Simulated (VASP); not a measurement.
# Zn5Se2S3 (an interface model) in VASP: single point with PBEsol

Aim: the single point of Zn5Se2S3 (an interface model) with PBEsol.

All numbers are computed with VASP 6.6.1; they aren't measurements. Logs are shortened: lines on timing, memory, paths and dates and some standing lists are left out, and cuts for length are marked.

**1. The cell of the first run**

The cell holds layers of an interface, 20 atoms: a = 3.983 Å, b = 3.983 Å, c = 26.279 Å, α = 90.00°, β = 90.00°, γ = 90.00°.

**2. Single point, PBEsol**

Input file INCAR:

```
SYSTEM = Zn5Se2S3
  PREC = Accurate
  ENCUT = 400
  EDIFF = 1E-6
  ISMEAR = -1
  SIGMA = 0.05
  LREAL = .FALSE.
  LASPH = .TRUE.
  NELM = 120
  ALGO = Normal
  ISIF = 2
  LWAVE = .FALSE.
  LCHARG = .TRUE.
  GGA = PS
  LELF = .TRUE.
  LVHAR = .TRUE.
  NBANDS = 106
  GGA_COMPAT = .FALSE.
```

Input file KPOINTS:

```
regular mesh
0
G
  6 6 1
  0 0 0
```

Input file POSCAR:

```
Zn5Se2S3
1.0
    2.8166860000      2.8166860000      0.0000000000
   -2.8166860000      2.8166860000      0.0000000000
    0.0000000000      0.0000000000     26.2793370023
Zn Se S
10 4 6
Direct
    0.0000000000      0.0000000000      0.9967660000
    0.0000000000      0.0000000000      0.2108920000
    0.0000000000      0.0000000000      0.4250190000
    0.0000000000      0.0000000000      0.6156850000
    0.0000000000      0.0000000000      0.8061000000
    0.5000000000      0.5000000000      0.1037400000
    0.5000000000      0.5000000000      0.3180450000
    0.5000000000      0.5000000000      0.5204850000
    0.5000000000      0.5000000000      0.7108920000
    0.5000000000      0.5000000000      0.9013000000
    0.5000000000      0.0000000000      0.0502740000
    0.5000000000      0.0000000000      0.2644640000
    0.0000000000      0.5000000000      0.1573210000
    0.0000000000      0.5000000000      0.3715110000
    0.5000000000      0.0000000000      0.4727800000
    0.5000000000      0.0000000000      0.6632910000
    0.5000000000      0.0000000000      0.8537040000
    0.0000000000      0.5000000000      0.5680810000
    0.0000000000      0.5000000000      0.7584940000
    0.0000000000      0.5000000000      0.9490050000
```

Potentials or basis: VASP PAW PBE potentials, release 64 (Zn, Se, S).

Run with:

```
$ cat potpaw_PBE.64/Zn/POTCAR potpaw_PBE.64/Se/POTCAR potpaw_PBE.64/S/POTCAR > POTCAR
$ mpirun -np 1 vasp_std > vasp.out
```

OUTCAR:

```text
SYSTEM = Zn5Se2S3
   PREC = Accurate
   ENCUT = 400
   EDIFF = 1E-6
   ISMEAR = -1
   LREAL = .FALSE.
   LASPH = .TRUE.
   NELM = 120
   ISIF = 2
   GGA = PS

 ion  position               nearest neighbor table
   1  0.000  0.000  0.997-  20 2.35  20 2.35  11 2.44  11 2.44
   2  0.000  0.000  0.211-  13 2.44  13 2.44  12 2.44  12 2.44
   3  0.000  0.000  0.425-  15 2.35  15 2.35  14 2.44  14 2.44
   4  0.000  0.000  0.616-  18 2.35  18 2.35  16 2.35  16 2.35
   5  0.000  0.000  0.806-  17 2.35  17 2.35  19 2.35  19 2.35
   6  0.500  0.500  0.104-  11 2.44  11 2.44  13 2.44  13 2.44
[... 12 lines left out ...]
  19  0.000  0.500  0.758-   9 2.35   9 2.35   5 2.35   5 2.35
  20  0.000  0.500  0.949-  10 2.35  10 2.35   1 2.35   1 2.35

  LATTYP: Found a simple tetragonal cell.
 ALAT       =     3.9833955421
 C/A-ratio  =     6.5972200662

  Lattice vectors:

 A1 = (   2.8166860000,   2.8166860000,   0.0000000000)
 A2 = (  -2.8166860000,   2.8166860000,   0.0000000000)
 A3 = (   0.0000000000,   0.0000000000,  26.2793370023)

Analysis of symmetry for initial positions (statically):
=====================================================================
 Subroutine PRICEL returns:
 Original cell was already a primitive cell.

 Routine SETGRP: Setting up the symmetry group for a
 simple tetragonal supercell.

 Subroutine GETGRP returns: Found  8 space group operations
 (whereof  4 operations were pure point group operations)
 out of a pool of 16 trial point group operations.

The static configuration has the point symmetry C_2v.
 The point group associated with its full space group is D_2d.

Analysis of symmetry for dynamics (positions and initial velocities):
=====================================================================
 Subroutine PRICEL returns:
 Original cell was already a primitive cell.

 Routine SETGRP: Setting up the symmetry group for a
 simple tetragonal supercell.

 Subroutine GETGRP returns: Found  8 space group operations
 (whereof  4 operations were pure point group operations)
 out of a pool of 16 trial point group operations.

The dynamic configuration has the point symmetry C_2v.
 The point group associated with its full space group is D_2d.

 Subroutine INISYM returns: Found  8 space group operations
 (whereof  4 operations are pure point group operations),
 and found     1 'primitive' translations

----------------------------------------------------------------------------------------

                                     Primitive cell

  volume of cell :     416.9858

  direct lattice vectors                    reciprocal lattice vectors
     2.816686000  2.816686000  0.000000000     0.177513574  0.177513574  0.000000000
    -2.816686000  2.816686000  0.000000000    -0.177513574  0.177513574  0.000000000
     0.000000000  0.000000000 26.279337002     0.000000000  0.000000000  0.038052710

  length of vectors
     3.983395542  3.983395542 26.279337002     0.251042105  0.251042105  0.038052710

  position of ions in fractional coordinates (direct lattice)
     0.000000000  0.000000000  0.996766000
     0.000000000  0.000000000  0.210892000
     0.000000000  0.000000000  0.425019000
     0.000000000  0.000000000  0.615685000
     0.000000000  0.000000000  0.806100000
     0.500000000  0.500000000  0.103740000
[... 12 lines left out ...]
     0.000000000  0.500000000  0.758494000
     0.000000000  0.500000000  0.949005000

  ion indices of the primitive-cell ions
   primitive index   ion index
                 1           1
                 2           2
                 3           3
                 4           4
                 5           5
                 6           6
[... 12 lines left out ...]
                19          19
                20          20

----------------------------------------------------------------------------------------

 KPOINTS: regular mesh

Automatic generation of k-mesh.
 Grid dimensions read from file:
 generate k-points for:    6    6    1

 Generating k-lattice:

  Cartesian coordinates                     Fractional coordinates (reciprocal lattice)
     0.029585596  0.029585596  0.000000000     0.166666667  0.000000000  0.000000000
    -0.029585596  0.029585596  0.000000000     0.000000000  0.166666667  0.000000000
     0.000000000  0.000000000  0.038052710     0.000000000  0.000000000  1.000000000

  Length of vectors
     0.041840351  0.041840351  0.038052710

  Shift w.r.t. Gamma in fractional coordinates (k-lattice)
     0.000000000  0.000000000  0.000000000

 Subroutine IBZKPT returns following result:
 ===========================================

 Found     10 irreducible k-points:

 Following reciprocal coordinates:
            Coordinates               Weight
  0.000000  0.000000  0.000000      1.000000
  0.166667  0.000000  0.000000      4.000000
  0.333333  0.000000  0.000000      4.000000
  0.500000  0.000000  0.000000      2.000000
  0.166667  0.166667  0.000000      4.000000
  0.333333  0.166667  0.000000      8.000000
  0.500000  0.166667  0.000000      4.000000
  0.333333  0.333333  0.000000      4.000000
  0.500000  0.333333  0.000000      4.000000
  0.500000  0.500000  0.000000      1.000000
   k-points           NKPTS =     10   k-points in BZ     NKDIM =     10   number of bands    NBANDS=    106
   number of dos      NEDOS =    301   number of ions     NIONS =     20
   total plane-waves  NPLWV = 141120
   dimension x,y,z NGX =    28 NGY =   28 NGZ =  180
   dimension x,y,z NGXF=    56 NGYF=   56 NGZF=  360
   ions per type =              10   4   6
   NGX,Y,Z   is equivalent  to a cutoff of  11.69, 11.69, 11.39 a.u.
   NGXF,Y,Z  is equivalent  to a cutoff of  23.37, 23.37, 22.77 a.u.
 SYSTEM =  Zn5Se2S3
   PREC   = accura    normal or accurate (medium, high low for compatibility)
   ISTART =      0    job   : 0-new  1-cont  2-samecut
   ICHARG =      2    charge: 1-file 2-atom 10-const
   ISPIN  =      1    spin polarized calculation?
   LNONCOLLINEAR =      F non collinear calculations
   LSORBIT =      F    spin-orbit coupling
   LASPH  =      T    aspherical Exc in radial PAW
   ENCUT  =  400.0 eV  29.40 Ry    5.42 a.u.   6.50  6.50 42.85*2*pi/ulx,y,z
   NELM   =    120;   NELMIN=  2; NELMDL= -5     # of ELM steps
   EDIFF  = 0.1E-05   stopping-criterion for ELM
   LREAL  =      F    real-space projection
[... 7 lines left out ...]
   TEBEG  =    0.0;   TEEND  =   0.0 temperature during run
   PSTRESS=    0.0 pullay stress
   NELECT =     180.0000    total number of electrons
   NUPDOWN=      -1.0000    fix difference up-down
   EMIN   =  10.00;   EMAX   =-10.00  energy-range for DOS
   EFERMI =   0.00;   METHOD = LEGACY
   ISMEAR =    -1;   SIGMA  =   0.05  broadening in eV -4-tet -1-fermi 0-gaus
   EFERMI_NEDOS =   21; number of points for ismear=-14 and -15
   IALGO  =     38    algorithm
   IMIX   =      4    mixing-type and parameters
     AMIX     =   0.40;   BMIX     =  1.00
     AMIX_MAG =   1.60;   BMIX_MAG =  1.00
  volume/ion in A,a.u.               =      20.85       140.70
  Fermi-wavevector in a.u.,A,eV,Ry     =   1.237253  2.338069 20.827736  1.530795
  Thomas-Fermi vector in A             =   2.371828
   LORBIT       =      0    0 simple, 1 ext, 2 COOP (PROOUT), +10 PAW based schemes
   GGA     = PS    functional components
   LHFCALC =     F    Hartree Fock is set to
   AEXX    =    0.0000 exact exchange contribution
   IVDW    =     0    specifies the selected vdW correction
   LEPSILON=     F    determine dielectric tensor
   LRPA    =     F    only Hartree local field effects (RPA)
 non-spin polarized calculation
  energy-cutoff  :      400.00
  volume of cell :      416.99
 maximum number of plane-waves:      7661
 NGX is ok and might be reduce to    28

 number of electron     180.0000175 magnetization

 Free energy of the ion-electron system (eV)
  ---------------------------------------------------
  ext. energy  EPLUGINS =         0.00000000
  ---------------------------------------------------
  free energy    TOTEN  =       -72.27592690 eV

  energy without entropy =      -72.27592686  energy(sigma->0) =      -72.27592688

 E-fermi :   2.7105     XC(G=0):  -9.7370

 val. band max:        1.9358204504   @ k =   0.0000   0.0000   0.0000
 cond. band min:       3.4342568949   @ k =   0.0000   0.0000   0.0000
 fundamental gap:      1.4984364445
 Fermi energy:         2.7105033318

 k-point     1 :       0.0000    0.0000    0.0000
  band No.  band energies     occupation
      1     -11.4173      2.00000
      2     -11.3046      2.00000
      3     -11.2742      2.00000
      4     -11.0064      2.00000
      5     -11.0029      2.00000
      6     -10.6253      2.00000
[... 94 lines left out ...]
    101       5.5762      0.00000
    102       5.7298      0.00000

 k-point     2 :       0.1667    0.0000    0.0000
  band No.  band energies     occupation
      1     -11.2884      2.00000
      2     -11.1846      2.00000
      3     -11.1557      2.00000
      4     -10.9133      2.00000
      5     -10.9099      2.00000
      6     -10.5741      2.00000
[... 829 lines left out ...]
    101       6.7448      0.00000
    102       6.7689      0.00000

 k-point    10 :       0.5000    0.5000    0.0000
  band No.  band energies     occupation
      1     -10.2519      2.00000
      2     -10.2518      2.00000
      3     -10.2443      2.00000
      4     -10.2443      2.00000
      5     -10.2374      2.00000
      6     -10.2373      2.00000
[... 94 lines left out ...]
    101       6.4138      0.00000
    102       6.4163      0.00000
 [bands above 102 left out]

------------------------ aborting loop because EDIFF is reached ----------------------------------------

  FORCE on cell =-STRESS in cart. coord.  units (eV):
  Direction    XX          YY          ZZ          XY          YZ          ZX
  --------------------------------------------------------------------------------------
  -------------------------------------------------------------------------------------
  Total       -6.0906637     -6.0906637     -0.0066975      0.0000000      0.0000000      0.0000000
  in kB      -23.4020518    -23.4020518     -0.0257338      0.0000000      0.0000000      0.0000000
  external PRESSURE =     -15.6099458 kB  Pullay stress =       0.0000000 kB

 VOLUME and BASIS-vectors are now :
 -----------------------------------------------------------------------------
  energy-cutoff  :      400.00
  volume of cell :      416.99
      direct lattice vectors                 reciprocal lattice vectors
     2.816686000  2.816686000  0.000000000     0.177513574  0.177513574  0.000000000
    -2.816686000  2.816686000  0.000000000    -0.177513574  0.177513574  0.000000000
     0.000000000  0.000000000 26.279337002     0.000000000  0.000000000  0.038052710

 POSITION                                       TOTAL-FORCE (eV/Angst)
 -----------------------------------------------------------------------------------
      0.00000      0.00000     26.19435         0.000000      0.000000     -0.010425
      0.00000      0.00000      5.54210         0.000000     -0.000000     -0.000000
      0.00000      0.00000     11.16922         0.000000     -0.000000      0.010425
      0.00000      0.00000     16.17979         0.000000     -0.000000     -0.001672
      0.00000      0.00000     21.18377         0.000000     -0.000000      0.001672
      0.00000      2.81669      2.72622        -0.000000      0.000000     -0.000670
[... 12 lines left out ...]
     -1.40834      1.40834     19.93272         0.000000     -0.000000      0.000558
     -1.40834      1.40834     24.93922         0.000000     -0.000000      0.000623
 -----------------------------------------------------------------------------------
    total drift:                               -0.000000      0.000000      0.005509

  FREE ENERGIE OF THE ION-ELECTRON SYSTEM (eV)
  ---------------------------------------------------
  free  energy   TOTEN  =       -72.2759269034 eV

  energy  without entropy=      -72.2759268565  energy(sigma->0) =      -72.27592688
```

Wall time 9.4 min (1 thread of Intel Xeon Platinum 8259CL at 2.50GHz (Skylake/Cascade Lake), shared host); peak memory 0.49 GiB.

What came out:

```yaml
Free_energy: -72.2759 eV
Pressure: -1.6 GPa
Largest_force: 0.010 eV/Å
Band_gap_on_the_k_mesh: 1.50 eV
```

Forces on the atoms (eV/Å):
```
Zn   0.000  0.000 -0.010
Zn   0.000  0.000  0.000
Zn   0.000  0.000  0.010
Zn   0.000  0.000 -0.002
Zn   0.000  0.000  0.002
Zn   0.000  0.000 -0.001
Zn   0.000  0.000  0.001
Zn   0.000  0.000  0.001
Zn   0.000  0.000  0.000
Zn   0.000  0.000 -0.001
Se   0.000  0.000  0.004
Se   0.000  0.000  0.000
Se   0.000  0.000  0.000
Se   0.000  0.000 -0.004
S    0.000  0.000 -0.001
S    0.000  0.000 -0.001
S    0.000  0.000  0.001
S    0.000  0.000 -0.001
S    0.000  0.000  0.001
S    0.000  0.000  0.001
```

Caveat: the PAW data sets were made with another functional, which shifts forces and pressure a little.
